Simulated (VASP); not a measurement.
# BaF2 (Fm-3m) in VASP: single point with r2SCAN

Aim: the single point of BaF2 with r2SCAN.

Program: VASP 6.6.1. These are calculated values, not measurements. Logs are shortened: lines on timing, memory, paths and dates and some standing lists are left out, and cuts for length are marked.

## (1) The cell of the first run

Symmetry: Fm-3m, No. 225, cubic system. Conventional cell: a = 6.068 Å, b = 6.068 Å, c = 6.068 Å, α = 90.00°, β = 90.00°, γ = 90.00°. Ba (site symmetry m-3m) has 8 F at 2.63 Å within 3.5 Å. F (site symmetry -43m) has 4 Ba at 2.63 Å and 6 F at 3.03 Å within 3.5 Å.

## (2) Single point, r2SCAN (18.62 Å³/atom)

POSCAR reads:

```
BaF2
1.0
    0.0000000000      3.0341318121      3.0341318121
    3.0341318121      0.0000000000      3.0341318121
    3.0341318121      3.0341318121      0.0000000000
Ba F
1 2
Direct
    0.0000000000      0.0000000000      0.0000000000
    0.2500000000      0.2500000000      0.2500000000
    0.7500000000      0.7500000000      0.7500000000
```

INCAR.step1 reads:

```
ALGO = Normal ; EDIFF = 1E-5
ENCUT = 1490 ; GGA = PE
GGA_COMPAT = False ; ISMEAR = 0
LASPH = True ; LCHARG = False
LREAL = False ; LWAVE = True
NBANDS = 19 ; NELM = 120
PREC = Accurate ; SIGMA = 0.02
```

INCAR.step2 reads:

```
ALGO = Normal ; EDIFF = 1E-6
ENCUT = 1490 ; GGA_COMPAT = False
ISIF = 2 ; ISMEAR = 0
ISTART = 1 ; LASPH = True
LCHARG = False ; LMIXTAU = True
LREAL = False ; LWAVE = False
METAGGA = R2SCAN ; NBANDS = 19
NELM = 120 ; PREC = Accurate
SIGMA = 0.02
```

KPOINTS reads:

```
k-points
0
Gamma
  6 6 6
```

Potentials or basis: VASP PAW PBE potentials, release 64 (Ba_sv, F_h).

Run with:

```console
cat potpaw_PBE.64/Ba_sv/POTCAR potpaw_PBE.64/F_h/POTCAR > POTCAR
cp INCAR.step1 INCAR
mpirun -np 1 vasp_std > vasp.out
cp INCAR.step2 INCAR
mpirun -np 1 vasp_std > vasp.out
```

OUTCAR:

```text
EDIFF = 1E-6
   ENCUT = 1490
   ISIF = 2
   ISMEAR = 0
   ISTART = 1
   LASPH = True
   LREAL = False
   METAGGA = R2SCAN
   NELM = 120
   PREC = Accurate

 ion  position               nearest neighbor table
   1  0.000  0.000  0.000-   3 2.63   3 2.63   3 2.63   2 2.63   3 2.63   2 2.63   2 2.63   2 2.63

   2  0.250  0.250  0.250-   1 2.63   1 2.63   1 2.63   1 2.63
   3  0.750  0.750  0.750-   1 2.63   1 2.63   1 2.63   1 2.63

  LATTYP: Found a face centered cubic cell.
 ALAT       =     6.0682636242

  Lattice vectors:

 A1 = (   0.0000000000,   3.0341318121,   3.0341318121)
 A2 = (   3.0341318121,   0.0000000000,   3.0341318121)
 A3 = (   3.0341318121,   3.0341318121,   0.0000000000)

Analysis of symmetry for initial positions (statically):
=====================================================================
 Subroutine PRICEL returns:
 Original cell was already a primitive cell.

 Routine SETGRP: Setting up the symmetry group for a
 face centered cubic supercell.

 Subroutine GETGRP returns: Found 48 space group operations
 (whereof 48 operations were pure point group operations)
 out of a pool of 48 trial point group operations.

The static configuration has the point symmetry O_h .

Analysis of symmetry for dynamics (positions and initial velocities):
=====================================================================
 Subroutine PRICEL returns:
 Original cell was already a primitive cell.

 Routine SETGRP: Setting up the symmetry group for a
 face centered cubic supercell.

 Subroutine GETGRP returns: Found 48 space group operations
 (whereof 48 operations were pure point group operations)
 out of a pool of 48 trial point group operations.

The dynamic configuration has the point symmetry O_h .

 Subroutine INISYM returns: Found 48 space group operations
 (whereof 48 operations are pure point group operations),
 and found     1 'primitive' translations

----------------------------------------------------------------------------------------

                                     Primitive cell

  volume of cell :      55.8642

  direct lattice vectors                    reciprocal lattice vectors
     0.000000000  3.034131812  3.034131812    -0.164791786  0.164791786  0.164791786
     3.034131812  0.000000000  3.034131812     0.164791786 -0.164791786  0.164791786
     3.034131812  3.034131812  0.000000000     0.164791786  0.164791786 -0.164791786

  length of vectors
     4.290910359  4.290910359  4.290910359     0.285427746  0.285427746  0.285427746

  position of ions in fractional coordinates (direct lattice)
     0.000000000  0.000000000  0.000000000
     0.250000000  0.250000000  0.250000000
     0.750000000  0.750000000  0.750000000

  ion indices of the primitive-cell ions
   primitive index   ion index
                 1           1
                 2           2
                 3           3

----------------------------------------------------------------------------------------

 KPOINTS: k-points

Automatic generation of k-mesh.
 Grid dimensions read from file:
 generate k-points for:    6    6    6

 Generating k-lattice:

  Cartesian coordinates                     Fractional coordinates (reciprocal lattice)
    -0.027465298  0.027465298  0.027465298     0.166666667  0.000000000  0.000000000
     0.027465298 -0.027465298  0.027465298     0.000000000  0.166666667  0.000000000
     0.027465298  0.027465298 -0.027465298     0.000000000  0.000000000  0.166666667

  Length of vectors
     0.047571291  0.047571291  0.047571291

  Shift w.r.t. Gamma in fractional coordinates (k-lattice)
     0.000000000  0.000000000  0.000000000

 Subroutine IBZKPT returns following result:
 ===========================================

 Found     16 irreducible k-points:

 Following reciprocal coordinates:
            Coordinates               Weight
  0.000000  0.000000  0.000000      1.000000
  0.166667  0.000000  0.000000      8.000000
  0.333333  0.000000  0.000000      8.000000
  0.500000  0.000000  0.000000      4.000000
  0.166667  0.166667  0.000000      6.000000
  0.333333  0.166667  0.000000     24.000000
[... 8 lines left out ...]
 -0.333333  0.333333  0.166667     24.000000
 -0.333333  0.500000  0.166667     12.000000
   k-points           NKPTS =     16   k-points in BZ     NKDIM =     16   number of bands    NBANDS=     19
   number of dos      NEDOS =    301   number of ions     NIONS =      3
   total plane-waves  NPLWV = 157464
   dimension x,y,z NGX =    54 NGY =   54 NGZ =   54
   dimension x,y,z NGXF=   108 NGYF=  108 NGZF=  108
   ions per type =               1   2
   NGX,Y,Z   is equivalent  to a cutoff of  20.92, 20.92, 20.92 a.u.
   NGXF,Y,Z  is equivalent  to a cutoff of  41.84, 41.84, 41.84 a.u.
 SYSTEM =  unknown system
   PREC   = accura    normal or accurate (medium, high low for compatibility)
   ISTART =      1    job   : 0-new  1-cont  2-samecut
   ICHARG =      0    charge: 1-file 2-atom 10-const
   ISPIN  =      1    spin polarized calculation?
   LNONCOLLINEAR =      F non collinear calculations
   LSORBIT =      F    spin-orbit coupling
   LASPH  =      T    aspherical Exc in radial PAW
   ENCUT  = 1490.0 eV 109.51 Ry   10.46 a.u.  13.51 13.51 13.51*2*pi/ulx,y,z
   NELM   =    120;   NELMIN=  2; NELMDL=  0     # of ELM steps
   EDIFF  = 0.1E-05   stopping-criterion for ELM
   LREAL  =      F    real-space projection
   EDIFFG = 0.1E-04   stopping-criterion for IOM
   NSW    =      0    number of steps for IOM
   IBRION =     -1    ionic relax: 0-MD 1-quasi-New 2-CG
   NFREE  =      0    steps in history (QN), initial steepest desc. (CG)
   ISIF   =      2    stress and relaxation
   ISYM   =      2    0-nonsym 1-usesym 2-fastsym
   POTIM  = 0.5000    time-step for ionic-motion
   TEBEG  =    0.0;   TEEND  =   0.0 temperature during run
   PSTRESS=    0.0 pullay stress
   NELECT =      24.0000    total number of electrons
   NUPDOWN=      -1.0000    fix difference up-down
   EMIN   =  10.00;   EMAX   =-10.00  energy-range for DOS
   EFERMI =   0.00;   METHOD = LEGACY
   ISMEAR =     0;   SIGMA  =   0.02  broadening in eV -4-tet -1-fermi 0-gaus
   EFERMI_NEDOS =   21; number of points for ismear=-14 and -15
   IALGO  =     38    algorithm
   IMIX   =      4    mixing-type and parameters
     AMIX     =   0.40;   BMIX     =  1.00
     AMIX_MAG =   1.60;   BMIX_MAG =  1.00
  volume/ion in A,a.u.               =      18.62       125.66
  Fermi-wavevector in a.u.,A,eV,Ry     =   1.235286  2.334352 20.761554  1.525931
  Thomas-Fermi vector in A             =   2.369942
   LORBIT       =      0    0 simple, 1 ext, 2 COOP (PROOUT), +10 PAW based schemes
   METAGGA = R2SCAN    functional components
   LHFCALC =     F    Hartree Fock is set to
   AEXX    =    0.0000 exact exchange contribution
   IVDW    =     0    specifies the selected vdW correction
   LEPSILON=     F    determine dielectric tensor
   LRPA    =     F    only Hartree local field effects (RPA)
 non-spin polarized calculation
 Gauss-broadening in eV      SIGMA  =   0.02
  energy-cutoff  :     1490.00
  volume of cell :       55.86
 maximum number of plane-waves:      7391
   NGX = 27   NGY = 27   NGZ = 27

 number of electron      24.0000001 magnetization

 Free energy of the ion-electron system (eV)
  ---------------------------------------------------
  ext. energy  EPLUGINS =         0.00000000
  ---------------------------------------------------
  free energy    TOTEN  =       -45.00904431 eV

  energy without entropy =      -45.00904431  energy(sigma->0) =      -45.00904431

 E-fermi :  -1.8408     XC(G=0):  -9.5698

 val. band max:       -2.0332396094   @ k =  -0.1667   0.1667   0.0000
 cond. band min:       5.5978501056   @ k =   0.0000   0.0000   0.0000
 fundamental gap:      7.6310897150
 Fermi energy:        -1.8407738643

 k-point     1 :       0.0000    0.0000    0.0000
  band No.  band energies     occupation
      1     -25.5458      2.00000
      2     -22.2112      2.00000
      3     -21.9261      2.00000
      4      -9.7379      2.00000
      5      -9.7379      2.00000
      6      -9.7379      2.00000
[... 11 lines left out ...]
     18      10.8004      0.00000
     19      14.6274      0.00000

 k-point     2 :       0.1667    0.0000    0.0000
  band No.  band energies     occupation
      1     -25.4601      2.00000
      2     -22.2424      2.00000
      3     -22.0292      2.00000
      4      -9.8018      2.00000
      5      -9.7935      2.00000
      6      -9.7935      2.00000
[... 11 lines left out ...]
     18      10.8216      0.00000
     19      13.5533      0.00000

 k-point     3 :       0.3333    0.0000    0.0000
  band No.  band energies     occupation
      1     -25.2688      2.00000
      2     -22.3711      2.00000
      3     -22.1895      2.00000
      4      -9.9070      2.00000
      5      -9.8988      2.00000
      6      -9.8988      2.00000
[... 11 lines left out ...]
     18      10.9023      0.00000
     19      12.8988      0.00000

 k-point     4 :       0.5000    0.0000    0.0000
  band No.  band energies     occupation
      1     -25.1599      2.00000
      2     -22.4886      2.00000
      3     -22.2299      2.00000
      4      -9.9504      2.00000
      5      -9.9490      2.00000
      6      -9.9490      2.00000
[... 231 lines left out ...]
     18      11.7714      0.00000
     19      13.9053      0.00000

 k-point    15 :      -0.3333    0.3333    0.1667
  band No.  band energies     occupation
      1     -25.0492      2.00000
      2     -22.4717      2.00000
      3     -22.4049      2.00000
      4     -10.2011      2.00000
      5      -9.9037      2.00000
      6      -9.9035      2.00000
[... 11 lines left out ...]
     18      12.5141      0.00000
     19      13.7621      0.00000

 k-point    16 :      -0.3333    0.5000    0.1667
  band No.  band energies     occupation
      1     -25.0093      2.00000
      2     -22.5205      2.00000
      3     -22.4106      2.00000
      4     -10.2734      2.00000
      5     -10.0718      2.00000
      6      -9.7025      2.00000
[... 11 lines left out ...]
     18      14.0116      0.00000
     19      14.1570      0.00000

------------------------ aborting loop because EDIFF is reached ----------------------------------------

  FORCE on cell =-STRESS in cart. coord.  units (eV):
  Direction    XX          YY          ZZ          XY          YZ          ZX
  --------------------------------------------------------------------------------------
  -------------------------------------------------------------------------------------
  Total        2.0019514      2.0019514      2.0019514      0.0000000      0.0000000     -0.0000000
  in kB       57.4157158     57.4157158     57.4157158      0.0000000      0.0000000     -0.0000000
  external PRESSURE =      57.4157158 kB  Pullay stress =       0.0000000 kB

 VOLUME and BASIS-vectors are now :
 -----------------------------------------------------------------------------
  energy-cutoff  :     1490.00
  volume of cell :       55.86
      direct lattice vectors                 reciprocal lattice vectors
     0.000000000  3.034131812  3.034131812    -0.164791786  0.164791786  0.164791786
     3.034131812  0.000000000  3.034131812     0.164791786 -0.164791786  0.164791786
     3.034131812  3.034131812  0.000000000     0.164791786  0.164791786 -0.164791786

 POSITION                                       TOTAL-FORCE (eV/Angst)
 -----------------------------------------------------------------------------------
      0.00000      0.00000      0.00000        -0.000000     -0.000000     -0.000000
      1.51707      1.51707      1.51707        -0.000000     -0.000000      0.000000
      4.55120      4.55120      4.55120         0.000000      0.000000      0.000000
 -----------------------------------------------------------------------------------
    total drift:                                0.000000      0.000000      0.000000

  FREE ENERGIE OF THE ION-ELECTRON SYSTEM (eV)
  ---------------------------------------------------
  free  energy   TOTEN  =       -45.0090443068 eV

  energy  without entropy=      -45.0090443068  energy(sigma->0) =      -45.00904431
```

Run time: 4.8 min. Hardware: 1 thread of AMD EPYC 7R13 (Zen 3), shared host; peak memory 0.46 GiB.

Results:

| Quantity | Value |
| --- | --- |
| Free energy | -45.0090 eV |
| Pressure | 5.7 GPa |
| Band gap on the k mesh | 7.63 eV (least direct gap 7.73 eV) |

Caveat: the cell stands under pressure; the PAW data sets were made with another functional, which shifts forces and pressure a little; spin-orbit coupling is left out, which moves the levels of the heavy elements.
